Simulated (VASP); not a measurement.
# MgSe in VASP: a series of runs

MgSe is run at these levels: PBEsol; tasks: single point.

Program: VASP 6.6.1. These are calculated values, not measurements. Logs are shortened: lines on timing, memory, paths and dates and some standing lists are left out, and cuts for length are marked.

### 1 The cell of the first run

The cell holds a repeated cell, 12 atoms: a = 4.198 Å, b = 4.198 Å, c = 20.566 Å, α = 90.00°, β = 90.00°, γ = 120.00°.

### 2 Single point, PBEsol

Contents of INCAR:

```
SYSTEM = MgSe
  ALGO = Normal
  EDIFF = 1E-6
  ENCUT = 520
  GGA = PS
  GGA_COMPAT = .FALSE.
  ISIF = 2
  ISMEAR = 0
  LASPH = .TRUE.
  LCHARG = .FALSE.
  LREAL = .FALSE.
  LWAVE = .FALSE.
  NBANDS = 36
  NELM = 120
  PREC = Accurate
  SIGMA = 0.03
```

Contents of KPOINTS:

```
k-points
0
G
  9 9 2
  0 0 0
```

Contents of POSCAR:

```
MgSe
1.0
    4.1979968525      0.0000000288      0.0000000000
   -2.0989984512      3.6355719048      0.0000000000
    0.0000000000      0.0000000000     20.5659019434
Mg Se
6 6
Direct
    0.0000000000      0.0000000000     -0.0000000323
    0.3333333333      0.6666666667      0.1666666343
    0.6666666667      0.3333333333      0.3333333010
    0.0000000000      0.0000000000      0.4999999677
    0.3333333333      0.6666666667      0.6666666343
    0.6666666667      0.3333333333      0.8333333010
    0.0000000000      0.0000000000      0.1249999717
    0.3333333333      0.6666666667      0.2916666383
    0.6666666667      0.3333333333      0.4583333050
    0.0000000000      0.0000000000      0.6249999717
    0.3333333333      0.6666666667      0.7916666383
    0.6666666667      0.3333333333      0.9583333050
```

Potentials or basis: VASP PAW PBE potentials, release 64 (Mg, Se).

The run is started by

```console
$ cat potpaw_PBE.64/Mg/POTCAR potpaw_PBE.64/Se/POTCAR > POTCAR
$ mpirun -np 1 vasp_std > vasp.out
```

OUTCAR:

```text
SYSTEM = MgSe
   EDIFF = 1E-6
   ENCUT = 520
   GGA = PS
   ISIF = 2
   ISMEAR = 0
   LASPH = .TRUE.
   LREAL = .FALSE.
   NELM = 120
   PREC = Accurate

 ion  position               nearest neighbor table
   1  0.000  0.000  1.000-  12 2.57  12 2.57  12 2.57   7 2.57
   2  0.333  0.667  0.167-   7 2.57   7 2.57   7 2.57   8 2.57
   3  0.667  0.333  0.333-   8 2.57   8 2.57   8 2.57   9 2.57
   4  0.000  0.000  0.500-   9 2.57   9 2.57   9 2.57  10 2.57
   5  0.333  0.667  0.667-  10 2.57  10 2.57  10 2.57  11 2.57
   6  0.667  0.333  0.833-  11 2.57  11 2.57  11 2.57  12 2.57
   7  0.000  0.000  0.125-   2 2.57   2 2.57   2 2.57   1 2.57
   8  0.333  0.667  0.292-   3 2.57   3 2.57   3 2.57   2 2.57
   9  0.667  0.333  0.458-   4 2.57   4 2.57   4 2.57   3 2.57
  10  0.000  0.000  0.625-   5 2.57   5 2.57   5 2.57   4 2.57
  11  0.333  0.667  0.792-   6 2.57   6 2.57   6 2.57   5 2.57
  12  0.667  0.333  0.958-   1 2.57   1 2.57   1 2.57   6 2.57

  LATTYP: Found a hexagonal cell.
 ALAT       =     4.1979968525
 C/A-ratio  =     4.8989798387

  Lattice vectors:

 A1 = (   4.1979968525,   0.0000000288,   0.0000000000)
 A2 = (  -2.0989984512,   3.6355719048,   0.0000000000)
 A3 = (   0.0000000000,   0.0000000000,  20.5659019434)

Analysis of symmetry for initial positions (statically):
=====================================================================
 Subroutine PRICEL returns following result:

  LATTYP: Found a face centered cubic cell.
 ALAT       =     5.9368643671

  Lattice vectors:

 A1 = (   2.0989984344,  -1.2118572919,   3.4276503225)
 A2 = (  -0.0000000168,   2.4237146129,   3.4276503225)
 A3 = (  -2.0989984175,  -1.2118573210,   3.4276503266)

   6 primitive cells build up your supercell.

 Routine SETGRP: Setting up the symmetry group for a
 hexagonal supercell.

 Subroutine GETGRP returns: Found  6 space group operations
 (whereof  6 operations were pure point group operations)
 out of a pool of 24 trial point group operations.

The static configuration has the point symmetry C_3v.

Analysis of symmetry for dynamics (positions and initial velocities):
=====================================================================
 Subroutine PRICEL returns following result:

  LATTYP: Found a face centered cubic cell.
 ALAT       =     5.9368643671

  Lattice vectors:

 A1 = (   2.0989984344,  -1.2118572919,   3.4276503225)
 A2 = (  -0.0000000168,   2.4237146129,   3.4276503225)
 A3 = (  -2.0989984175,  -1.2118573210,   3.4276503266)

   6 primitive cells build up your supercell.

 Routine SETGRP: Setting up the symmetry group for a
 hexagonal supercell.

 Subroutine GETGRP returns: Found  6 space group operations
 (whereof  6 operations were pure point group operations)
 out of a pool of 24 trial point group operations.

The dynamic configuration has the point symmetry C_3v.

 Subroutine INISYM returns: Found  6 space group operations
 (whereof  6 operations are pure point group operations),
 and found     6 'primitive' translations

----------------------------------------------------------------------------------------

                                     Primitive cell

  volume of cell :      52.3132

  direct lattice vectors                    reciprocal lattice vectors
     2.098998434 -1.211857292  3.427650323     0.238208850 -0.137529942  0.097248349
    -0.000000017  2.423714613  3.427650323    -0.000000002  0.275059887  0.097248349
    -2.098998418 -1.211857321  3.427650327    -0.238208848 -0.137529945  0.097248349

  length of vectors
     4.197997053  4.197997053  4.197997056     0.291745064  0.291745064  0.291745064

  position of ions in fractional coordinates (direct lattice)
     0.999999935  0.999999935  0.999999935
     0.249999943  0.249999943  0.249999943

  ion indices of the primitive-cell ions
   primitive index   ion index
                 1           1
                 2           7

----------------------------------------------------------------------------------------

 KPOINTS: k-points

Automatic generation of k-mesh.
 Grid dimensions read from file:
 generate k-points for:    9    9    2

 Generating k-lattice:

  Cartesian coordinates                     Fractional coordinates (reciprocal lattice)
     0.026467650  0.015281105  0.000000000     0.111111111 -0.000000000  0.000000000
    -0.000000000  0.030562210  0.000000000     0.000000000  0.111111111  0.000000000
     0.000000000  0.000000000  0.024312087     0.000000000  0.000000000  0.500000000

  Length of vectors
     0.030562210  0.030562210  0.024312087

  Shift w.r.t. Gamma in fractional coordinates (k-lattice)
     0.000000000  0.000000000  0.000000000

 Subroutine IBZKPT returns following result:
 ===========================================

 Found     24 irreducible k-points:

 Following reciprocal coordinates:
            Coordinates               Weight
  0.000000  0.000000  0.000000      1.000000
  0.111111 -0.000000  0.000000      6.000000
  0.222222 -0.000000  0.000000      6.000000
  0.333333  0.000000  0.000000      6.000000
  0.444444 -0.000000  0.000000      6.000000
  0.111111  0.111111  0.000000      6.000000
[... 16 lines left out ...]
  0.333333  0.222222  0.500000     12.000000
  0.333333  0.333333  0.500000      2.000000
   k-points           NKPTS =     24   k-points in BZ     NKDIM =     24   number of bands    NBANDS=     36
   number of dos      NEDOS =    301   number of ions     NIONS =     12
   total plane-waves  NPLWV = 163840
   dimension x,y,z NGX =    32 NGY =   32 NGZ =  160
   dimension x,y,z NGXF=    64 NGYF=   64 NGZF=  320
   ions per type =               6   6
   NGX,Y,Z   is equivalent  to a cutoff of  12.67, 12.67, 12.93 a.u.
   NGXF,Y,Z  is equivalent  to a cutoff of  25.34, 25.34, 25.87 a.u.
 SYSTEM =  MgSe
   PREC   = accura    normal or accurate (medium, high low for compatibility)
   ISTART =      0    job   : 0-new  1-cont  2-samecut
   ICHARG =      2    charge: 1-file 2-atom 10-const
   ISPIN  =      1    spin polarized calculation?
   LNONCOLLINEAR =      F non collinear calculations
   LSORBIT =      F    spin-orbit coupling
   LASPH  =      T    aspherical Exc in radial PAW
   ENCUT  =  520.0 eV  38.22 Ry    6.18 a.u.   7.81  7.81 38.24*2*pi/ulx,y,z
   NELM   =    120;   NELMIN=  2; NELMDL= -5     # of ELM steps
   EDIFF  = 0.1E-05   stopping-criterion for ELM
   LREAL  =      F    real-space projection
   EDIFFG = 0.1E-04   stopping-criterion for IOM
   NSW    =      0    number of steps for IOM
   IBRION =     -1    ionic relax: 0-MD 1-quasi-New 2-CG
   NFREE  =      0    steps in history (QN), initial steepest desc. (CG)
   ISIF   =      2    stress and relaxation
   ISYM   =      2    0-nonsym 1-usesym 2-fastsym
   POTIM  = 0.5000    time-step for ionic-motion
   TEBEG  =    0.0;   TEEND  =   0.0 temperature during run
   PSTRESS=    0.0 pullay stress
   NELECT =      48.0000    total number of electrons
   NUPDOWN=      -1.0000    fix difference up-down
   EMIN   =  10.00;   EMAX   =-10.00  energy-range for DOS
   EFERMI =   0.00;   METHOD = LEGACY
   ISMEAR =     0;   SIGMA  =   0.03  broadening in eV -4-tet -1-fermi 0-gaus
   EFERMI_NEDOS =   21; number of points for ismear=-14 and -15
   IALGO  =     38    algorithm
   IMIX   =      4    mixing-type and parameters
     AMIX     =   0.40;   BMIX     =  1.00
     AMIX_MAG =   1.60;   BMIX_MAG =  1.00
  volume/ion in A,a.u.               =      26.16       176.51
  Fermi-wavevector in a.u.,A,eV,Ry     =   0.875456  1.654372 10.427823  0.766423
  Thomas-Fermi vector in A             =   1.995129
   LORBIT       =      0    0 simple, 1 ext, 2 COOP (PROOUT), +10 PAW based schemes
   GGA     = PS    functional components
   LHFCALC =     F    Hartree Fock is set to
   AEXX    =    0.0000 exact exchange contribution
   IVDW    =     0    specifies the selected vdW correction
   LEPSILON=     F    determine dielectric tensor
   LRPA    =     F    only Hartree local field effects (RPA)
 non-spin polarized calculation
 Gauss-broadening in eV      SIGMA  =   0.03
  energy-cutoff  :      520.00
  volume of cell :      313.88
 maximum number of plane-waves:      8490
 NGX is ok and might be reduce to    32
   NGX = 15   NGY = 15   NGZ = 77

 number of electron      47.9999999 magnetization

 Free energy of the ion-electron system (eV)
  ---------------------------------------------------
  ext. energy  EPLUGINS =         0.00000000
  ---------------------------------------------------
  free energy    TOTEN  =       -48.03566781 eV

  energy without entropy =      -48.03566781  energy(sigma->0) =      -48.03566781

 E-fermi :   0.7388     XC(G=0):  -8.3734

 val. band max:        0.6096450612   @ k =   0.0000   0.0000   0.0000
 cond. band min:       3.1322995957   @ k =   0.0000   0.0000   0.0000
 fundamental gap:      2.5226545345
 Fermi energy:         0.7388350496

 k-point     1 :       0.0000    0.0000    0.0000
  band No.  band energies     occupation
      1     -11.0306      2.00000
      2     -10.9026      2.00000
      3     -10.9026      2.00000
      4     -10.6203      2.00000
      5     -10.6203      2.00000
      6     -10.4627      2.00000
[... 28 lines left out ...]
     35       7.6826      0.00000
     36       7.6869      0.00000

 k-point     2 :       0.1111   -0.0000    0.0000
  band No.  band energies     occupation
      1     -10.9780      2.00000
      2     -10.8554      2.00000
      3     -10.8542      2.00000
      4     -10.5853      2.00000
      5     -10.5839      2.00000
      6     -10.4347      2.00000
[... 28 lines left out ...]
     35       7.2557      0.00000
     36       7.4748      0.00000
[... 817 lines left out ...]
     35       6.9068      0.00000
     36       7.1233      0.00000

 k-point    24 :       0.3333    0.3333    0.5000
  band No.  band energies     occupation
      1     -10.3214      2.00000
      2     -10.3214      2.00000
      3     -10.3214      2.00000
      4     -10.3214      2.00000
      5     -10.3214      2.00000
      6     -10.3214      2.00000
[... 28 lines left out ...]
     35       7.1976      0.00000
     36       7.1976      0.00000

------------------------ aborting loop because EDIFF is reached ----------------------------------------

  FORCE on cell =-STRESS in cart. coord.  units (eV):
  Direction    XX          YY          ZZ          XY          YZ          ZX
  --------------------------------------------------------------------------------------
  -------------------------------------------------------------------------------------
  Total        0.0190190      0.0190190      0.0179941     -0.0000000      0.0000000      0.0000000
  in kB        0.0970815      0.0970815      0.0918500     -0.0000000      0.0000000      0.0000000
  external PRESSURE =       0.0953377 kB  Pullay stress =       0.0000000 kB

 VOLUME and BASIS-vectors are now :
 -----------------------------------------------------------------------------
  energy-cutoff  :      520.00
  volume of cell :      313.88
      direct lattice vectors                 reciprocal lattice vectors
     4.197996853  0.000000029  0.000000000     0.238208848  0.137529945  0.000000000
    -2.098998451  3.635571905  0.000000000    -0.000000002  0.275059887  0.000000000
     0.000000000  0.000000000 20.565901943     0.000000000  0.000000000  0.048624174

 POSITION                                       TOTAL-FORCE (eV/Angst)
 -----------------------------------------------------------------------------------
      0.00000      0.00000     20.56590         0.000000      0.000000     -0.000012
     -0.00000      2.42371      3.42765         0.000000      0.000000     -0.000012
      2.09900      1.21186      6.85530         0.000000      0.000000     -0.000012
      0.00000      0.00000     10.28295         0.000000      0.000000     -0.000012
     -0.00000      2.42371     13.71060         0.000000      0.000000     -0.000012
      2.09900      1.21186     17.13825         0.000000      0.000000     -0.000012
      0.00000      0.00000      2.57074        -0.000000     -0.000000      0.000012
     -0.00000      2.42371      5.99839         0.000000     -0.000000      0.000012
      2.09900      1.21186      9.42604         0.000000     -0.000000      0.000012
      0.00000      0.00000     12.85369         0.000000      0.000000      0.000012
     -0.00000      2.42371     16.28134         0.000000     -0.000000      0.000012
      2.09900      1.21186     19.70899        -0.000000      0.000000      0.000012
 -----------------------------------------------------------------------------------
    total drift:                               -0.000001      0.000000      0.000036

  FREE ENERGIE OF THE ION-ELECTRON SYSTEM (eV)
  ---------------------------------------------------
  free  energy   TOTEN  =       -48.0356678136 eV

  energy  without entropy=      -48.0356678136  energy(sigma->0) =      -48.03566781
```

Run time: 5.5 min. Hardware: 1 thread of AMD EPYC 9755, shared host; peak memory 0.48 GiB.

What came out:

* Free energy: -48.0357 eV
* Pressure: 0.0 GPa
* Band gap on the k mesh: 2.52 eV

Caveat: the PAW data sets were made with another functional, which shifts forces and pressure a little.

### 3 Single point, PBEsol

Contents of INCAR:

```
  PREC = Accurate
  ENCUT = 520
  EDIFF = 1E-6
  ISMEAR = 0
  SIGMA = 0.03
  LREAL = F
  LASPH = T
  NELM = 120
  ALGO = Normal
  ISIF = 2
  LWAVE = F
  LCHARG = T
  GGA = PS
  LELF = T
  LVHAR = T
  NBANDS = 36
  GGA_COMPAT = F
```

Contents of KPOINTS:

```
regular mesh
0
Gamma
  9 9 2
```

Contents of POSCAR:

```
MgSe
1.0
    4.1979968241      0.0000000000      0.0000000000
   -2.0989984619      3.6355719438      0.0000000000
    0.0000000000      0.0000000000     20.5659019434
Mg Se
6 6
Direct
    0.0000000000      0.0000000000      0.0000000000
    0.3333330000      0.6666670000      0.1666666505
    0.6666670000      0.3333330000      0.3333333010
    0.0000000000      0.0000000000      0.4999999515
    0.3333330000      0.6666670000      0.6666666020
    0.6666670000      0.3333330000      0.8333333010
    0.0000000000      0.0000000000      0.1250000121
    0.3333330000      0.6666670000      0.2916666626
    0.6666670000      0.3333330000      0.4583333131
    0.0000000000      0.0000000000      0.6249999636
    0.3333330000      0.6666670000      0.7916666141
    0.6666670000      0.3333330000      0.9583332646
```

Potentials or basis: VASP PAW PBE potentials, release 64 (Mg, Se).

The run is started by

```console
$ cat potpaw_PBE.64/Mg/POTCAR potpaw_PBE.64/Se/POTCAR > POTCAR
$ mpirun -np 1 vasp_std > vasp.out
```

Run time: 6 min. Hardware: 1 thread of AMD EPYC 9755, shared host; peak memory 0.49 GiB.

Results (log left out):

```yaml
Free_energy: -48.0357 eV
Pressure: 0.0 GPa
Band_gap_on_the_k_mesh: 2.52 eV
```

Levels at points of the mesh, in eV from the valence-band top:
```
           k point  band 20  band 21  band 22  band 23  band 24  band 25  band 26  band 27  band 28  band 29
(0.00, 0.00, 0.00)    -0.10    -0.10     0.00     0.00     0.00     2.52     3.63     3.63     4.15     4.20
(0.00, 0.00, 0.50)    -0.20    -0.03    -0.03    -0.03    -0.03     2.92     2.92     4.09     4.09     4.17
```

Caveat: the PAW data sets were made with another functional, which shifts forces and pressure a little.
